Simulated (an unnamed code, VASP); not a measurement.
# One calculation of KTaO3, two programs

```xyz
5
Lattice="3.8704 0.0000 0.0000 0.0000 3.8704 0.0000 0.0000 0.0000 4.0367" Properties=species:S:1:pos:R:3 pbc="T T T"
K     0.0000    0.0000    0.0000
Ta    1.9352    1.9352    2.0183
O     1.9352    1.9352    0.0000
O     1.9352    0.0000    2.0183
O     0.0000    1.9352    2.0183
```

Change from the starting cell: epitaxial_xy strain -3.0%.

Alike in both runs: task single point; functional r2SCAN; k mesh 6 × 6 × 6; non-collinear spin, spin-orbit coupling.

|  | VASP | unnamed code |
| --- | --- | --- |
| version | VASP 6.6.1 | unnamed code |
| potentials or method | VASP PAW PBE potentials, release 64 (K_sv, Ta_pv, O) | plane waves, PAW |
| plane-wave cutoff (eV) | 520 | 500 |
| occupations | gaussian, width 0.01 eV | fixed |
| valence electrons in the cell | 38 | 40 |

|  | VASP | unnamed code | unnamed code less VASP |
| --- | --- | --- | --- |
| pressure (GPa) | 13.7 | 12.0 | -1.70 |
| traceless stress, the component that is largest in VASP (GPa) | -12.52 | -12.22 | +0.299 |

VASP's potentials were made for PBE, not for r2SCAN. VASP's potentials hold 38 valence electrons a cell and the unnamed code's 40, so a difference there can come from the potentials and not from the codes.

How long it took:

|  | VASP | unnamed code |
| --- | --- | --- |
| wall time | not given | 15 s |
| run on | 1 core | 2 threads |
| processor | Intel Xeon 6975P-C (Granite Rapids) | AMD EPYC 7R13 (Zen 3) |
| GPUs | none | 1 NVIDIA H100 GPU |
| launch command | `mpirun -np 1 vasp_ncl > vasp.out` | not recorded |

Each time is that of a single run on a shared host, so it is rough. A run may also have computed things that aren't shown. The unnamed code was a development build.
